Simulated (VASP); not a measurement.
# TeW2Se3 (an interface model) in VASP: single point with PBEsol+D4

Aim: the single point of TeW2Se3 (an interface model) with PBEsol+D4.

Program: VASP 6.6.1. These are calculated values, not measurements. Logs are shortened: lines on timing, memory, paths and dates and some standing lists are left out, and cuts for length are marked.

## (1) The cell of the first run

The cell holds layers of an interface, 6 atoms: a = 3.303 Å, b = 3.303 Å, c = 25.040 Å, α = 90.00°, β = 90.00°, γ = 120.00°.

## (2) Single point, PBEsol+D4

The input, INCAR:

```
SYSTEM = TeW2Se3
PREC = Accurate
ENCUT = 400
EDIFF = 1E-6
ISMEAR = 0
SIGMA = 0.04
LREAL = .FALSE.
LASPH = .TRUE.
NELM = 120
ALGO = Normal
ISIF = 2
LWAVE = .FALSE.
LCHARG = .FALSE.
LDIPOL = .TRUE.
IDIPOL = 3
DIPOL = 0.5 0.5 0.498
GGA = PS
IVDW = 13
NBANDS = 35
GGA_COMPAT = .FALSE.
NELMDL = -8
```

The input, KPOINTS:

```
regular mesh
0
G
  12 12 1
  0 0 0
```

The input, POSCAR:

```
TeW2Se3
1.0
    3.3033699447      0.0000000000      0.0000000000
   -1.6516849724      2.8608022902      0.0000000000
    0.0000000000      0.0000000000     25.0400000000
Se W Te
3 2 1
Direct
    0.6666666667      0.3333333333      0.3063449408
    0.6666666667      0.3333333333      0.4387269146
    0.3333333333      0.6666666667      0.5551129980
    0.3333333333      0.6666666667      0.3724995469
    0.0000000000      0.0000000000      0.6207616337
    0.3333333333      0.6666666667      0.6965699403
```

Potentials or basis: VASP PAW PBE potentials, release 64 (Se, W_sv, Te).

Started as:

```console
> cat potpaw_PBE.64/Se/POTCAR potpaw_PBE.64/W_sv/POTCAR potpaw_PBE.64/Te/POTCAR > POTCAR
> mpirun -np 1 vasp_std > vasp.out
```

OUTCAR:

```text
SYSTEM = TeW2Se3
   PREC = Accurate
   ENCUT = 400
   EDIFF = 1E-6
   ISMEAR = 0
   LREAL = .FALSE.
   LASPH = .TRUE.
   NELM = 120
   ISIF = 2
   GGA = PS
   IVDW = 13
   NELMDL = -8

 ion  position               nearest neighbor table
   1  0.667  0.333  0.306-   4 2.53   4 2.53   4 2.53
   2  0.667  0.333  0.439-   4 2.53   4 2.53   4 2.53
   3  0.333  0.667  0.555-   5 2.52   5 2.52   5 2.52
   4  0.333  0.667  0.372-   1 2.53   1 2.53   1 2.53   2 2.53   2 2.53   2 2.53
   5  0.000  0.000  0.621-   3 2.52   3 2.52   3 2.52   6 2.69   6 2.69   6 2.69
   6  0.333  0.667  0.697-   5 2.69   5 2.69   5 2.69

  LATTYP: Found a hexagonal cell.
 ALAT       =     3.3033699447
 C/A-ratio  =     7.5801379861

  Lattice vectors:

 A1 = (   3.3033699447,   0.0000000000,   0.0000000000)
 A2 = (  -1.6516849724,   2.8608022902,   0.0000000000)
 A3 = (   0.0000000000,   0.0000000000,  25.0400000000)

Analysis of symmetry for initial positions (statically):
=====================================================================
 Subroutine PRICEL returns:
 Original cell was already a primitive cell.

 Routine SETGRP: Setting up the symmetry group for a
 hexagonal supercell.

 Subroutine GETGRP returns: Found  6 space group operations
 (whereof  6 operations were pure point group operations)
 out of a pool of 24 trial point group operations.

The static configuration has the point symmetry C_3v.

Analysis of symmetry for dynamics (positions and initial velocities):
=====================================================================
 Subroutine PRICEL returns:
 Original cell was already a primitive cell.

 Routine SETGRP: Setting up the symmetry group for a
 hexagonal supercell.

 Subroutine GETGRP returns: Found  6 space group operations
 (whereof  6 operations were pure point group operations)
 out of a pool of 24 trial point group operations.

The dynamic configuration has the point symmetry C_3v.

 Subroutine INISYM returns: Found  6 space group operations
 (whereof  6 operations are pure point group operations),
 and found     1 'primitive' translations

----------------------------------------------------------------------------------------

                                     Primitive cell

  volume of cell :     236.6352

  direct lattice vectors                    reciprocal lattice vectors
     3.303369945  0.000000000  0.000000000     0.302721166  0.174776146  0.000000000
    -1.651684972  2.860802290  0.000000000     0.000000000  0.349552293  0.000000000
     0.000000000  0.000000000 25.040000000     0.000000000  0.000000000  0.039936102
[... 99 lines left out ...]
   EMIN   =  10.00;   EMAX   =-10.00  energy-range for DOS
   EFERMI =   0.00;   METHOD = LEGACY
   ISMEAR =     0;   SIGMA  =   0.04  broadening in eV -4-tet -1-fermi 0-gaus
   EFERMI_NEDOS =   21; number of points for ismear=-14 and -15
   IALGO  =     38    algorithm
   IMIX   =      4    mixing-type and parameters
     AMIX     =   0.40;   BMIX     =  1.00
     AMIX_MAG =   1.60;   BMIX_MAG =  1.00
  volume/ion in A,a.u.               =      39.44       266.15
  Fermi-wavevector in a.u.,A,eV,Ry     =   0.987907  1.866874 13.278751  0.975961
  Thomas-Fermi vector in A             =   2.119395
   LORBIT       =      0    0 simple, 1 ext, 2 COOP (PROOUT), +10 PAW based schemes
   GGA     = PS    functional components
   LHFCALC =     F    Hartree Fock is set to
   AEXX    =    0.0000 exact exchange contribution
   IVDW    =    13    specifies the selected vdW correction
   LEPSILON=     F    determine dielectric tensor
   LRPA    =     F    only Hartree local field effects (RPA)
 non-spin polarized calculation
 Gauss-broadening in eV      SIGMA  =   0.04
  energy-cutoff  :      400.00
  volume of cell :      236.64
 maximum number of plane-waves:      4353
 NGX is ok and might be reduce to    24
   NGX = 11   NGY = 11   NGZ = 81

 dipolmoment           0.000000      0.000000      0.000005 electrons x Angstroem

 number of electron      51.9999993 magnetization

 dipolmoment           0.000000      0.000000     -0.030907 electrons x Angstroem

 Free energy of the ion-electron system (eV)
  ---------------------------------------------------
  ext. energy  EPLUGINS =         0.00000000
  ---------------------------------------------------
  free energy    TOTEN  =       -45.24462685 eV

  energy without entropy =      -45.24462685  energy(sigma->0) =      -45.24462685

 E-fermi :   1.9716     XC(G=0):  -6.1738

 val. band max:        1.6749626155   @ k =   0.0000   0.0000   0.0000
 cond. band min:       2.6066863008   @ k =   0.1667   0.1667   0.0000
 fundamental gap:      0.9317236853
 Fermi energy:         1.9715661595

 k-point     1 :       0.0000    0.0000    0.0000
  band No.  band energies     occupation
      1     -72.7464      2.00000
      2     -72.4899      2.00000
      3     -36.9909      2.00000
      4     -36.8731      2.00000
      5     -36.8731      2.00000
      6     -36.8048      2.00000
[... 711 lines left out ...]
     34       6.1677      0.00000
     35       6.2982      0.00000

------------------------ aborting loop because EDIFF is reached ----------------------------------------

 vacuum level on the upper side and lower side of the slab       (xc-potential included)        -0.406         0.140

  DFT-D4 for vdW energy calculation

  Edisp (eV):   -1.53451

  FORCE on cell =-STRESS in cart. coord.  units (eV):
  Direction    XX          YY          ZZ          XY          YZ          ZX
  --------------------------------------------------------------------------------------
  -------------------------------------------------------------------------------------
  Total       0.24933     0.24933     0.32887    -0.00000     0.00000     0.00000
  in kB       1.68811     1.68811     2.22666    -0.00000     0.00000     0.00000
  external pressure =        1.87 kB  Pullay stress =        0.00 kB

 VOLUME and BASIS-vectors are now :
 -----------------------------------------------------------------------------
  energy-cutoff  :      400.00
  volume of cell :      236.64
      direct lattice vectors                 reciprocal lattice vectors
     3.303369945  0.000000000  0.000000000     0.302721166  0.174776146  0.000000000
    -1.651684972  2.860802290  0.000000000     0.000000000  0.349552293  0.000000000
     0.000000000  0.000000000 25.040000000     0.000000000  0.000000000  0.039936102

 POSITION                                       TOTAL-FORCE (eV/Angst)
 -----------------------------------------------------------------------------------
      1.65168      0.95360      7.67088         0.000000     -0.000000     -0.059777
      1.65168      0.95360     10.98572         0.000000     -0.000000      0.056688
     -0.00000      1.90720     13.90003         0.000000     -0.000000     -0.057184
     -0.00000      1.90720      9.32739        -0.000000      0.000000     -0.001877
      0.00000      0.00000     15.54387         0.000000      0.000000      0.020451
     -0.00000      1.90720     17.44211        -0.000000     -0.000000      0.041699
 -----------------------------------------------------------------------------------
    total drift:                                0.000000     -0.000000     -0.000071

  FREE ENERGIE OF THE ION-ELECTRON SYSTEM (eV)
  ---------------------------------------------------
  free  energy   TOTEN  =       -46.7791337811 eV

  energy  without entropy=      -46.7791337811  energy(sigma->0) =      -46.77913378

 vacuum level on the upper side and lower side of the slab         5.803         6.341
```

OSZICAR:

```text
N       E                     dE             d eps       ncg     rms          rms(c)
DAV:   1     0.401408776518E+03    0.40141E+03   -0.24530E+04  1602   0.106E+03
DAV:   2    -0.186040894345E+02   -0.42001E+03   -0.40799E+03  1636   0.295E+02
DAV:   3    -0.462371205642E+02   -0.27633E+02   -0.27291E+02  1657   0.734E+01
[... 20 lines left out ...]
DAV:  24    -0.452446048641E+02   -0.17975E-04   -0.51275E-07  1130   0.184E-03    0.142E-03
DAV:  25    -0.452446177274E+02   -0.12863E-04   -0.30315E-07  1074   0.124E-03    0.862E-04
DAV:  26    -0.452446253410E+02   -0.76135E-05   -0.47425E-07  1077   0.137E-03    0.276E-04
DAV:  27    -0.452446265285E+02   -0.11875E-05   -0.41789E-08   892   0.620E-04    0.617E-04
DAV:  28    -0.452446268522E+02   -0.32369E-06   -0.17550E-08   782   0.369E-04
   1 F= -.46779134E+02 E0= -.46779134E+02  d E =-.207050E-27
```

Run time: 3.2 min. Hardware: 1 thread of Intel Xeon 8481C, shared host; peak memory 0.35 GiB.

Results:

* Free energy: -46.7791 eV
* Largest force: 0.060 eV/Å
* Band gap on the k mesh: 0.93 eV (least direct gap 1.55 eV)
* Dispersion energy per atom: -0.256 eV

Forces in eV/Å, atoms in the order of the input:
```
Se   0.000  0.000 -0.060
Se   0.000  0.000  0.057
Se   0.000  0.000 -0.057
W    0.000  0.000 -0.002
W    0.000  0.000  0.020
Te   0.000  0.000  0.042
```

Levels at points of the mesh, in eV from the valence-band top:
```csv
k point,band 23,band 24,band 25,band 26,band 27,band 28,band 29,band 30
"(0.00, 0.00, 0.00)",-1.06,-1.04,-1.04,0.00,2.48,2.48,2.64,2.64
"(0.50, 0.00, 0.00)",-1.51,-1.43,-1.39,-0.70,1.90,1.94,2.12,2.29
```

Caveat: the PAW data sets were made with another functional, which shifts forces and pressure a little; spin-orbit coupling is left out, which moves the levels of the heavy elements.
